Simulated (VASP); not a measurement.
# SiPb (P4/mmm) in VASP: single point with PBE

Aim: the single point of SiPb with PBE.

Program: VASP 6.6.1. These are calculated values, not measurements. Logs are shortened: lines on timing, memory, paths and dates and some standing lists are left out, and cuts for length are marked.

## Step 1: The cell of the first run

Symmetry: P4/mmm, No. 123, tetragonal system. The conventional cell has a = 4.130 Å, b = 4.130 Å, c = 5.129 Å, α = 90.00°, β = 90.00°, γ = 90.00°. Si (site symmetry 4/mmm) has 8 Pb at 3.89 Å and 6 Si at 4.13 to 5.13 Å within 5.2 Å. Pb (site symmetry 4/mmm) has 8 Si at 3.89 Å and 6 Pb at 4.13 to 5.13 Å within 5.2 Å.

## Step 2: Single point, PBE

The input, INCAR:

```
  PREC = Accurate
  ENCUT = 500
  EDIFF = 1E-6
  ISMEAR = -1
  SIGMA = 0.1
  LREAL = False
  LASPH = True
  NELM = 120
  ALGO = Normal
  ISIF = 2
  LWAVE = False
  LCHARG = True
  GGA = PE
  LELF = True
  LVHAR = True
  NBANDS = 16
  GGA_COMPAT = False
```

The input, KPOINTS:

```
Automatic mesh
0
Gamma
  8 8 7
```

The input, POSCAR:

```
SiPb
1.0
    4.1298970000      0.0000000000      0.0000000000
    0.0000000000      4.1298970000      0.0000000000
    0.0000000000      0.0000000000      5.1285240000
Si Pb
1 1
Direct
    0.5000000000      0.5000000000      0.5000000000
    0.0000000000      0.0000000000      0.0000000000
```

Potentials or basis: VASP PAW PBE potentials, release 64 (Si, Pb_d).

Command:

```
cat potpaw_PBE.64/Si/POTCAR potpaw_PBE.64/Pb_d/POTCAR > POTCAR
mpirun -np 1 vasp_std > vasp.out
```

OUTCAR:

```text
PREC = Accurate
   ENCUT = 500
   EDIFF = 1E-6
   ISMEAR = -1
   LREAL = False
   LASPH = True
   NELM = 120
   ISIF = 2
   GGA = PE

 ion  position               nearest neighbor table
   1  0.500  0.500  0.500-
   2  0.000  0.000  0.000-

  LATTYP: Found a simple tetragonal cell.
 ALAT       =     4.1298970000
 C/A-ratio  =     1.2418043356

  Lattice vectors:

 A1 = (   4.1298970000,   0.0000000000,   0.0000000000)
 A2 = (   0.0000000000,   4.1298970000,   0.0000000000)
 A3 = (   0.0000000000,   0.0000000000,   5.1285240000)

Analysis of symmetry for initial positions (statically):
=====================================================================
 Subroutine PRICEL returns:
 Original cell was already a primitive cell.

 Routine SETGRP: Setting up the symmetry group for a
 simple tetragonal supercell.

 Subroutine GETGRP returns: Found 16 space group operations
 (whereof 16 operations were pure point group operations)
 out of a pool of 16 trial point group operations.

The static configuration has the point symmetry D_4h.

Analysis of symmetry for dynamics (positions and initial velocities):
=====================================================================
 Subroutine PRICEL returns:
 Original cell was already a primitive cell.

 Routine SETGRP: Setting up the symmetry group for a
 simple tetragonal supercell.

 Subroutine GETGRP returns: Found 16 space group operations
 (whereof 16 operations were pure point group operations)
 out of a pool of 16 trial point group operations.

The dynamic configuration has the point symmetry D_4h.

 Subroutine INISYM returns: Found 16 space group operations
 (whereof 16 operations are pure point group operations),
 and found     1 'primitive' translations

----------------------------------------------------------------------------------------

                                     Primitive cell

  volume of cell :      87.4724

  direct lattice vectors                    reciprocal lattice vectors
     4.129897000  0.000000000  0.000000000     0.242136789  0.000000000  0.000000000
     0.000000000  4.129897000  0.000000000     0.000000000  0.242136789  0.000000000
     0.000000000  0.000000000  5.128524000     0.000000000  0.000000000  0.194987876

  length of vectors
     4.129897000  4.129897000  5.128524000     0.242136789  0.242136789  0.194987876

  position of ions in fractional coordinates (direct lattice)
     0.500000000  0.500000000  0.500000000
     0.000000000  0.000000000  0.000000000

  ion indices of the primitive-cell ions
   primitive index   ion index
                 1           1
                 2           2

----------------------------------------------------------------------------------------

 KPOINTS: Automatic mesh

Automatic generation of k-mesh.
 Grid dimensions read from file:
 generate k-points for:    8    8    7

 Generating k-lattice:

  Cartesian coordinates                     Fractional coordinates (reciprocal lattice)
     0.030267099  0.000000000  0.000000000     0.125000000  0.000000000  0.000000000
     0.000000000  0.030267099  0.000000000     0.000000000  0.125000000  0.000000000
     0.000000000  0.000000000  0.027855411     0.000000000  0.000000000  0.142857143

  Length of vectors
     0.030267099  0.030267099  0.027855411

  Shift w.r.t. Gamma in fractional coordinates (k-lattice)
     0.000000000  0.000000000  0.000000000

 Subroutine IBZKPT returns following result:
 ===========================================

 Found     60 irreducible k-points:

 Following reciprocal coordinates:
            Coordinates               Weight
  0.000000  0.000000  0.000000      1.000000
  0.125000  0.000000  0.000000      4.000000
  0.250000  0.000000  0.000000      4.000000
  0.375000  0.000000  0.000000      4.000000
  0.500000  0.000000  0.000000      2.000000
  0.125000  0.125000  0.000000      4.000000
[... 16 lines left out ...]
  0.375000  0.125000  0.142857     16.000000
  0.500000  0.125000  0.142857      8.000000
 [... further k-points ...]
   k-points           NKPTS =     60   k-points in BZ     NKDIM =     60   number of bands    NBANDS=     16
   number of dos      NEDOS =    301   number of ions     NIONS =      2
   total plane-waves  NPLWV =  36000
   dimension x,y,z NGX =    30 NGY =   30 NGZ =   40
   dimension x,y,z NGXF=    60 NGYF=   60 NGZF=   80
   ions per type =               1   1
   NGX,Y,Z   is equivalent  to a cutoff of  12.08, 12.08, 12.97 a.u.
   NGXF,Y,Z  is equivalent  to a cutoff of  24.15, 24.15, 25.93 a.u.
 SYSTEM =  unknown system
   PREC   = accura    normal or accurate (medium, high low for compatibility)
   ISTART =      0    job   : 0-new  1-cont  2-samecut
   ICHARG =      2    charge: 1-file 2-atom 10-const
   ISPIN  =      1    spin polarized calculation?
   LNONCOLLINEAR =      F non collinear calculations
   LSORBIT =      F    spin-orbit coupling
   LASPH  =      T    aspherical Exc in radial PAW
   ENCUT  =  500.0 eV  36.75 Ry    6.06 a.u.   7.53  7.53  9.35*2*pi/ulx,y,z
   NELM   =    120;   NELMIN=  2; NELMDL= -5     # of ELM steps
   EDIFF  = 0.1E-05   stopping-criterion for ELM
   LREAL  =      F    real-space projection
   EDIFFG = 0.1E-04   stopping-criterion for IOM
   NSW    =      0    number of steps for IOM
   IBRION =     -1    ionic relax: 0-MD 1-quasi-New 2-CG
   NFREE  =      0    steps in history (QN), initial steepest desc. (CG)
   ISIF   =      2    stress and relaxation
   ISYM   =      2    0-nonsym 1-usesym 2-fastsym
   POTIM  = 0.5000    time-step for ionic-motion
   TEBEG  =    0.0;   TEEND  =   0.0 temperature during run
   PSTRESS=    0.0 pullay stress
   NELECT =      18.0000    total number of electrons
   NUPDOWN=      -1.0000    fix difference up-down
   EMIN   =  10.00;   EMAX   =-10.00  energy-range for DOS
   EFERMI =   0.00;   METHOD = LEGACY
   ISMEAR =    -1;   SIGMA  =   0.10  broadening in eV -4-tet -1-fermi 0-gaus
   EFERMI_NEDOS =   21; number of points for ismear=-14 and -15
   IALGO  =     38    algorithm
   IMIX   =      4    mixing-type and parameters
     AMIX     =   0.40;   BMIX     =  1.00
     AMIX_MAG =   1.60;   BMIX_MAG =  1.00
  volume/ion in A,a.u.               =      43.74       295.15
  Fermi-wavevector in a.u.,A,eV,Ry     =   0.966515  1.826449 12.709907  0.934152
  Thomas-Fermi vector in A             =   2.096323
   LORBIT       =      0    0 simple, 1 ext, 2 COOP (PROOUT), +10 PAW based schemes
   GGA     = PE    functional components
   LHFCALC =     F    Hartree Fock is set to
   AEXX    =    0.0000 exact exchange contribution
   IVDW    =     0    specifies the selected vdW correction
   LEPSILON=     F    determine dielectric tensor
   LRPA    =     F    only Hartree local field effects (RPA)
 non-spin polarized calculation
  energy-cutoff  :      500.00
  volume of cell :       87.47
 maximum number of plane-waves:      2247
   NGX = 15   NGY = 15   NGZ = 19

 number of electron      17.9999990 magnetization

 Free energy of the ion-electron system (eV)
  ---------------------------------------------------
  ext. energy  EPLUGINS =         0.00000000
  ---------------------------------------------------
  free energy    TOTEN  =        -6.16668492 eV

  energy without entropy =       -6.10759996  energy(sigma->0) =       -6.13714244

 E-fermi :   2.2141     XC(G=0):  -7.8641

 val. band max:        2.2031478086   @ k =   0.2500   0.1250   0.2857
 cond. band min:       2.2210673320   @ k =   0.5000   0.5000   0.4286
 fundamental gap:      0.0179195233
 Fermi energy:         2.2141272373

 k-point     1 :       0.0000    0.0000    0.0000
  band No.  band energies     occupation
      1     -14.9315      2.00000
      2     -14.9061      2.00000
      3     -14.8808      2.00000
      4     -14.8808      2.00000
      5     -14.8761      2.00000
      6      -6.8371      2.00000
[... 8 lines left out ...]
     15       7.1816      0.00000
     16       9.3342      0.00000

 k-point     2 :       0.1250    0.0000    0.0000
  band No.  band energies     occupation
      1     -14.9265      2.00000
      2     -14.9036      2.00000
      3     -14.8831      2.00000
      4     -14.8807      2.00000
      5     -14.8781      2.00000
      6      -6.7359      2.00000
[... 8 lines left out ...]
     15       7.9408      0.00000
     16      10.0131      0.00000

 k-point     3 :       0.2500    0.0000    0.0000
  band No.  band energies     occupation
      1     -14.9187      2.00000
      2     -14.8936      2.00000
      3     -14.8885      2.00000
      4     -14.8829      2.00000
      5     -14.8802      2.00000
      6      -6.4500      2.00000
[... 8 lines left out ...]
     15       9.7370      0.00000
     16      10.8128      0.00000

 k-point     4 :       0.3750    0.0000    0.0000
  band No.  band energies     occupation
      1     -14.9151      2.00000
      2     -14.8939      2.00000
      3     -14.8877      2.00000
      4     -14.8797      2.00000
      5     -14.8793      2.00000
      6      -6.0589      2.00000
[... 8 lines left out ...]
     15       9.9981      0.00000
     16      11.2559      0.00000
[... 324 lines left out ...]
 k-point    22 :       0.2500    0.1250    0.1429
  band No.  band energies     occupation
      1     -14.9113      2.00000
      2     -14.8927      2.00000
      3     -14.8886      2.00000
      4     -14.8851      2.00000
      5     -14.8826      2.00000
      6      -6.2932      2.00000
[... 8 lines left out ...]
     15       9.6387      0.00000
     16       9.9463      0.00000

 k-point    23 :       0.3750    0.1250    0.1429
  band No.  band energies     occupation
      1     -14.9078      2.00000
      2     -14.8941      2.00000
      3     -14.8900      2.00000
      4     -14.8821      2.00000
      5     -14.8783      2.00000
      6      -5.9291      2.00000
[... 8 lines left out ...]
     15       9.2887      0.00000
     16      10.3067      0.00000

 k-point    24 :       0.5000    0.1250    0.1429
  band No.  band energies     occupation
      1     -14.9070      2.00000
      2     -14.8963      2.00000
      3     -14.8920      2.00000
      4     -14.8819      2.00000
      5     -14.8716      2.00000
      6      -5.7226      2.00000
[... 8 lines left out ...]
     15       9.3967      0.00000
     16       9.8653      0.00000

 [... further k-points ...]

------------------------ aborting loop because EDIFF is reached ----------------------------------------

  FORCE on cell =-STRESS in cart. coord.  units (eV):
  Direction    XX          YY          ZZ          XY          YZ          ZX
  --------------------------------------------------------------------------------------
  -------------------------------------------------------------------------------------
  Total       -4.5135733     -4.5135733     -4.3683245      0.0000000     -0.0000000      0.0000000
  in kB      -82.6723443    -82.6723443    -80.0119108      0.0000000     -0.0000000      0.0000000
  external PRESSURE =     -81.7855331 kB  Pullay stress =       0.0000000 kB

 VOLUME and BASIS-vectors are now :
 -----------------------------------------------------------------------------
  energy-cutoff  :      500.00
  volume of cell :       87.47
      direct lattice vectors                 reciprocal lattice vectors
     4.129897000  0.000000000  0.000000000     0.242136789  0.000000000  0.000000000
     0.000000000  4.129897000  0.000000000     0.000000000  0.242136789  0.000000000
     0.000000000  0.000000000  5.128524000     0.000000000  0.000000000  0.194987876

 POSITION                                       TOTAL-FORCE (eV/Angst)
 -----------------------------------------------------------------------------------
      2.06495      2.06495      2.56426         0.000000      0.000000      0.000000
      0.00000      0.00000      0.00000         0.000000      0.000000      0.000000
 -----------------------------------------------------------------------------------
    total drift:                                0.000000     -0.000000     -0.000000

  FREE ENERGIE OF THE ION-ELECTRON SYSTEM (eV)
  ---------------------------------------------------
  free  energy   TOTEN  =        -6.1666849178 eV

  energy  without entropy=       -6.1075999616  energy(sigma->0) =       -6.13714244
```

It took 55 s on 1 thread of Intel Xeon (Emerald Rapids), shared host; peak memory 0.23 GiB.

Results:

```yaml
Free_energy: -6.1667 eV
Pressure: -8.2 GPa
Band_gap_on_the_k_mesh: zero (bands 9 and 10 overlap by 2.00 eV)
```

Stress tensor (GPa, compression positive):
```
-8.27  0.00  0.00
 0.00 -8.27  0.00
 0.00  0.00 -8.00
```

Caveat: the cell stands under tension; spin-orbit coupling is left out, which moves the levels of the heavy elements.
